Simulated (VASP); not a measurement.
# Ti (P6_3/mmc) in VASP: further runs

Runs on Ti. Level: r2SCAN. Tasks: single point.

Everything below comes from runs of VASP 6.6.1. Logs are shortened: lines on timing, memory, paths and dates and some standing lists are left out, and cuts for length are marked.

## 1. The cell of the first run

The structure is hexagonal, space group P6_3/mmc (No. 194). Conventional cell: a = 2.936 Å, b = 2.936 Å, c = 4.642 Å, α = 90.00°, β = 90.00°, γ = 120.00°. Ti (site symmetry -6m2) has 12 Ti at 2.87 to 2.94 Å within 3.8 Å.

## 2. Single point, r2SCAN

The input, POSCAR:

```
Ti
1.0
    2.9358559451      0.0000000000      0.0000000000
   -1.4679279726      2.5425258303      0.0000000000
    0.0000000000      0.0000000000      4.6416239676
Ti
2
Direct
    0.3333333333      0.6666666667      0.2500000000
    0.6666666667      0.3333333333      0.7500000000
```

The input, INCAR.step1:

```
SYSTEM = Ti
  ALGO = Normal
  EDIFF = 1E-4
  ENCUT = 520
  GGA = PE
  ISMEAR = 0
  LASPH = .True.
  LCHARG = .False.
  LREAL = .False.
  LWAVE = .True.
  NBANDS = 19
  NELM = 100
  PREC = Accurate
  SIGMA = 0.03
```

The input, INCAR.step2:

```
SYSTEM = Ti
  ALGO = Normal
  EDIFF = 1E-6
  ENCUT = 520
  ISIF = 2
  ISMEAR = 0
  ISTART = 1
  LASPH = .True.
  LCHARG = .False.
  LMIXTAU = .True.
  LREAL = .False.
  LWAVE = .False.
  METAGGA = R2SCAN
  NBANDS = 19
  NELM = 100
  PREC = Accurate
  SIGMA = 0.03
```

The input, KPOINTS:

```
k-points
0
Gamma
  12 12 7
  0 0 0
```

Potentials or basis: VASP PAW PBE potentials, release 64 (Ti_sv).

Launch:

```console
> cat potpaw_PBE.64/Ti_sv/POTCAR > POTCAR
> cp INCAR.step1 INCAR
> mpirun -np 1 vasp_std > vasp.out
> cp INCAR.step2 INCAR
> mpirun -np 1 vasp_std > vasp.out
```

OUTCAR:

```text
SYSTEM = Ti
   EDIFF = 1E-6
   ENCUT = 520
   ISIF = 2
   ISMEAR = 0
   ISTART = 1
   LASPH = .True.
   LREAL = .False.
   METAGGA = R2SCAN
   NELM = 100
   PREC = Accurate

 ion  position               nearest neighbor table
   1  0.333  0.667  0.250-   2 2.87   2 2.87   2 2.87   2 2.87   2 2.87   2 2.87
   2  0.667  0.333  0.750-   1 2.87   1 2.87   1 2.87   1 2.87   1 2.87   1 2.87

  LATTYP: Found a hexagonal cell.
 ALAT       =     2.9358559451
 C/A-ratio  =     1.5810121663

  Lattice vectors:

 A1 = (   2.9358559451,   0.0000000000,   0.0000000000)
 A2 = (  -1.4679279726,   2.5425258303,   0.0000000000)
 A3 = (   0.0000000000,   0.0000000000,   4.6416239676)

Analysis of symmetry for initial positions (statically):
=====================================================================
 Subroutine PRICEL returns:
 Original cell was already a primitive cell.

 Routine SETGRP: Setting up the symmetry group for a
 hexagonal supercell.

 Subroutine GETGRP returns: Found 24 space group operations
 (whereof 12 operations were pure point group operations)
 out of a pool of 24 trial point group operations.

The static configuration has the point symmetry D_3d.
 The point group associated with its full space group is D_6h.

Analysis of symmetry for dynamics (positions and initial velocities):
=====================================================================
 Subroutine PRICEL returns:
 Original cell was already a primitive cell.

 Routine SETGRP: Setting up the symmetry group for a
 hexagonal supercell.

 Subroutine GETGRP returns: Found 24 space group operations
 (whereof 12 operations were pure point group operations)
 out of a pool of 24 trial point group operations.

The dynamic configuration has the point symmetry D_3d.
 The point group associated with its full space group is D_6h.

 Subroutine INISYM returns: Found 24 space group operations
 (whereof 12 operations are pure point group operations),
 and found     1 'primitive' translations

----------------------------------------------------------------------------------------

                                     Primitive cell

  volume of cell :      34.6474

  direct lattice vectors                    reciprocal lattice vectors
     2.935855945  0.000000000  0.000000000     0.340616167  0.196654836  0.000000000
    -1.467927973  2.542525830  0.000000000     0.000000000  0.393309672  0.000000000
     0.000000000  0.000000000  4.641623968     0.000000000  0.000000000  0.215441838

  length of vectors
[... 81 lines left out ...]
   NELM   =    100;   NELMIN=  2; NELMDL=  0     # of ELM steps
   EDIFF  = 0.1E-05   stopping-criterion for ELM
   LREAL  =      F    real-space projection
   EDIFFG = 0.1E-04   stopping-criterion for IOM
   NSW    =      0    number of steps for IOM
   IBRION =     -1    ionic relax: 0-MD 1-quasi-New 2-CG
   NFREE  =      0    steps in history (QN), initial steepest desc. (CG)
   ISIF   =      2    stress and relaxation
   ISYM   =      2    0-nonsym 1-usesym 2-fastsym
   POTIM  = 0.5000    time-step for ionic-motion
   TEBEG  =    0.0;   TEEND  =   0.0 temperature during run
   PSTRESS=    0.0 pullay stress
   NELECT =      24.0000    total number of electrons
   NUPDOWN=      -1.0000    fix difference up-down
   EMIN   =  10.00;   EMAX   =-10.00  energy-range for DOS
   EFERMI =   0.00;   METHOD = LEGACY
   ISMEAR =     0;   SIGMA  =   0.03  broadening in eV -4-tet -1-fermi 0-gaus
   EFERMI_NEDOS =   21; number of points for ismear=-14 and -15
   IALGO  =     38    algorithm
   IMIX   =      4    mixing-type and parameters
     AMIX     =   0.40;   BMIX     =  1.00
     AMIX_MAG =   1.60;   BMIX_MAG =  1.00
  volume/ion in A,a.u.               =      17.32       116.91
  Fermi-wavevector in a.u.,A,eV,Ry     =   1.448511  2.737289 28.547540  2.098185
  Thomas-Fermi vector in A             =   2.566344
   LORBIT       =      0    0 simple, 1 ext, 2 COOP (PROOUT), +10 PAW based schemes
   METAGGA = R2SCAN    functional components
   LHFCALC =     F    Hartree Fock is set to
   AEXX    =    0.0000 exact exchange contribution
   IVDW    =     0    specifies the selected vdW correction
   LEPSILON=     F    determine dielectric tensor
   LRPA    =     F    only Hartree local field effects (RPA)
 non-spin polarized calculation
 Gauss-broadening in eV      SIGMA  =   0.03
  energy-cutoff  :      520.00
  volume of cell :       34.65
 maximum number of plane-waves:       965
 NGX is ok and might be reduce to    24

 number of electron      24.0000002 magnetization

 Free energy of the ion-electron system (eV)
  ---------------------------------------------------
  ext. energy  EPLUGINS =         0.00000000
  ---------------------------------------------------
  free energy    TOTEN  =       -25.90110496 eV

  energy without entropy =      -25.89982526  energy(sigma->0) =      -25.90046511

 E-fermi :   8.4337     XC(G=0): -12.4093

 val. band max:        8.4205203377   @ k =   0.3333   0.2500   0.2857
 cond. band min:       8.4372639671   @ k =   0.3333   0.1667   0.4286
 fundamental gap:      0.0167436293
 Fermi energy:         8.4336571041

 k-point     1 :       0.0000    0.0000    0.0000
  band No.  band energies     occupation
      1     -50.8097      2.00000
      2     -50.6637      2.00000
      3     -26.3731      2.00000
      4     -25.7028      2.00000
      5     -25.7028      2.00000
      6     -25.6277      2.00000
[... 505 lines left out ...]
      6     -25.8084      2.00000
[... 11 lines left out ...]
     18      11.3406      0.00000
     19      12.1360      0.00000

 [... further k-points ...]

------------------------ aborting loop because EDIFF is reached ----------------------------------------

  FORCE on cell =-STRESS in cart. coord.  units (eV):
  Direction    XX          YY          ZZ          XY          YZ          ZX
  --------------------------------------------------------------------------------------
  -------------------------------------------------------------------------------------
  Total        0.0610878      0.0610878      0.0358646     -0.0000000      0.0000000     -0.0000000
  in kB        2.8248457      2.8248457      1.6584636     -0.0000000      0.0000000     -0.0000000
  external PRESSURE =       2.4360516 kB  Pullay stress =       0.0000000 kB

 VOLUME and BASIS-vectors are now :
 -----------------------------------------------------------------------------
  energy-cutoff  :      520.00
  volume of cell :       34.65
      direct lattice vectors                 reciprocal lattice vectors
     2.935855945  0.000000000  0.000000000     0.340616167  0.196654836  0.000000000
    -1.467927973  2.542525830  0.000000000     0.000000000  0.393309672  0.000000000
     0.000000000  0.000000000  4.641623968     0.000000000  0.000000000  0.215441838

 POSITION                                       TOTAL-FORCE (eV/Angst)
 -----------------------------------------------------------------------------------
     -0.00000      1.69502      1.16041        -0.000000      0.000000      0.000000
      1.46793      0.84751      3.48122         0.000000     -0.000000      0.000000
 -----------------------------------------------------------------------------------
    total drift:                                0.000000     -0.000000      0.000000

  FREE ENERGIE OF THE ION-ELECTRON SYSTEM (eV)
  ---------------------------------------------------
  free  energy   TOTEN  =       -25.9011049649 eV

  energy  without entropy=      -25.8998252567  energy(sigma->0) =      -25.90046511
```

OSZICAR.step1:

```text
N       E                     dE             d eps       ncg     rms          rms(c)
DAV:   1     0.265679895040E+03    0.26568E+03   -0.12920E+04  2888   0.158E+03
DAV:   2     0.127381865970E+02   -0.25294E+03   -0.24896E+03  2969   0.444E+02
DAV:   3    -0.162918487929E+02   -0.29030E+02   -0.28636E+02  5329   0.124E+02
DAV:   4    -0.176829419480E+02   -0.13911E+01   -0.13876E+01  3418   0.274E+01
DAV:   5    -0.177474748730E+02   -0.64533E-01   -0.64528E-01  4223   0.423E+00    0.119E+01
DAV:   6    -0.156688332432E+02    0.20786E+01   -0.75776E+00  3345   0.276E+01    0.298E+00
DAV:   7    -0.156524992461E+02    0.16334E-01   -0.69598E-01  4308   0.610E+00    0.206E+00
DAV:   8    -0.156787413827E+02   -0.26242E-01   -0.19777E-01  3142   0.508E+00    0.706E-01
DAV:   9    -0.156711861596E+02    0.75552E-02   -0.41635E-02  3296   0.211E+00    0.706E-02
DAV:  10    -0.156716216996E+02   -0.43554E-03   -0.32567E-03  4052   0.338E-01    0.744E-02
DAV:  11    -0.156716460791E+02   -0.24379E-04   -0.98395E-05  2181   0.758E-02
   1 F= -.15671646E+02 E0= -.15671038E+02  d E =-.121711E-02
```

Run time: 83 s. Hardware: 1 thread of Intel Xeon 8481C, shared host; peak memory 0.18 GiB.

Results:

* Free energy: -25.9011 eV
* Pressure: 0.2 GPa
* Band gap on the k mesh: zero (bands 12 and 13 overlap by 1.26 eV)

Levels at points of the mesh, in eV from the Fermi level:
| k point | band 10 | band 11 | band 12 | band 13 | band 14 | band 15 |
| --- | --- | --- | --- | --- | --- | --- |
| (0.00, 0.00, 0.00) | -2.88 | 0.58 | 0.86 | 0.86 | 0.98 | 1.39 |
| (0.50, 0.00, 0.00) | -2.30 | -1.95 | -0.85 | 0.60 | 0.70 | 1.27 |

Caveat: the PAW data sets were made with another functional, which shifts forces and pressure a little.

## 3. Single point, r2SCAN

POSCAR is that of step 2.

The input, INCAR.step1:

```
ALGO     = Normal         # electronic algorithm
EDIFF    = 1E-4           # SCF threshold, eV
ENCUT    = 520            # plane-wave cutoff, eV
GGA      = PE             # functional
ISMEAR   = 0              # smearing method
LASPH    = T              # aspherical terms in the spheres
LCHARG   = F              # write CHGCAR
LREAL    = F              # projectors in reciprocal space
LWAVE    = T              # write WAVECAR
NBANDS   = 19             # bands
NELM     = 100            # most SCF steps
PREC     = Accurate       # precision mode
SIGMA    = 0.2            # smearing width, eV
```

The input, INCAR.step2:

```
ALGO     = Normal         # electronic algorithm
EDIFF    = 1E-7           # SCF threshold, eV
ENCUT    = 520            # plane-wave cutoff, eV
ISIF     = 2              # what is computed and relaxed
ISMEAR   = 0              # smearing method
ISTART   = 1            
LASPH    = T              # aspherical terms in the spheres
LCHARG   = F              # write CHGCAR
LMIXTAU  = T            
LREAL    = F              # projectors in reciprocal space
LWAVE    = F              # write WAVECAR
METAGGA  = R2SCAN         # meta-GGA
NBANDS   = 19             # bands
NELM     = 100            # most SCF steps
PREC     = Accurate       # precision mode
SIGMA    = 0.2            # smearing width, eV
```

The input, KPOINTS:

```
k-points
0
Gamma
  12 12 7
```

Potentials or basis: VASP PAW PBE potentials, release 64 (Ti_sv).

Launch:

```console
> cat potpaw_PBE.64/Ti_sv/POTCAR > POTCAR
> cp INCAR.step1 INCAR
> mpirun -np 1 vasp_std > vasp.out
> cp INCAR.step2 INCAR
> mpirun -np 1 vasp_std > vasp.out
```

Wall time 1.7 min (1 thread of Intel Xeon 8481C, shared host); peak memory 0.19 GiB.

Results (log left out):

| Quantity | Value |
| --- | --- |
| Free energy | -25.9186 eV |
| Pressure | 0.3 GPa |
| Band gap on the k mesh | zero (bands 12 and 13 overlap by 1.26 eV) |

Stress tensor (GPa, compression positive):
```
0.33 0.00 0.00
0.00 0.33 0.00
0.00 0.00 0.24
```

Levels at points of the mesh, in eV from the Fermi level:
| k point | band 8 | band 9 | band 10 | band 11 | band 12 | band 13 | band 14 | band 15 | band 16 | band 17 |
| --- | --- | --- | --- | --- | --- | --- | --- | --- | --- | --- |
| (0.00, 0.00, 0.00) | -34.01 | -6.62 | -2.86 | 0.59 | 0.87 | 0.87 | 0.99 | 1.41 | 1.41 | 1.83 |
| (0.50, 0.00, 0.00) | -34.09 | -2.52 | -2.28 | -1.94 | -0.84 | 0.62 | 0.71 | 1.28 | 3.55 | 3.79 |

Caveat: the PAW data sets were made with another functional, which shifts forces and pressure a little.
